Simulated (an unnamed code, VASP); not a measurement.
**HOs in VASP and in the unnamed code**

```
H Os
1.0
     2.95703    0.00000    0.00000
    -1.47851    2.56086    0.00000
     0.00000    0.00000    4.69201
H Os
2 2
Direct
  0.33333 0.66667 0.99756
  0.66667 0.33333 0.49756
  0.33333 0.66667 0.38454
  0.66667 0.33333 0.88454
```

Alike in both runs: task relaxation of cell and atoms; functional PBE; k mesh 18 × 18 × 10; occupations gaussian, width 0.1 eV; no spin polarisation.

```csv
,VASP,unnamed code
version,VASP 6.6.1,unnamed code
potentials or method,"VASP PAW PBE potentials, release 64 (H, Os)","scalar-relativistic, plane waves, PAW"
plane-wave cutoff (eV),600,420
valence electrons in the cell,18,34
```

|  | VASP | unnamed code | unnamed code less VASP |
| --- | --- | --- | --- |
| gap on the k mesh at the Fermi level, each at its own relaxed structure (eV) | none | none | - |
| relaxed volume (Å³/atom) | 8.93 | 8.89 | -0.041 |
| relaxed length of the cell vector where the two differ most in proportion (Å) | 4.820 | 4.808 | -0.0114 |

A gap of «none» marks a metal or a gap that the smearing closes. VASP's potentials hold 18 valence electrons a cell and the unnamed code's 34, so a difference there can come from the potentials and not from the codes.

Spin-orbit coupling is off throughout.

Time and hardware:

|  | VASP | unnamed code |
| --- | --- | --- |
| wall time | not given | 81 s |
| run on | 1 core | 1 thread |
| processor | Intel Xeon 6975P-C (Granite Rapids) | Arm Neoverse V2 |
| launch command | `mpirun -np 1 vasp_std > vasp.out` | `dft run input.yaml --threads 1 --pin off --max-ram 2560MiB --backend cpu --events-out ev --progress --plain --runs-dir out` |

Each time is that of a single run on a shared host, so it is rough. The unnamed code's time covers its whole relaxation, of 6 steps. The unnamed code was a development build. These times show the scale of the cost.
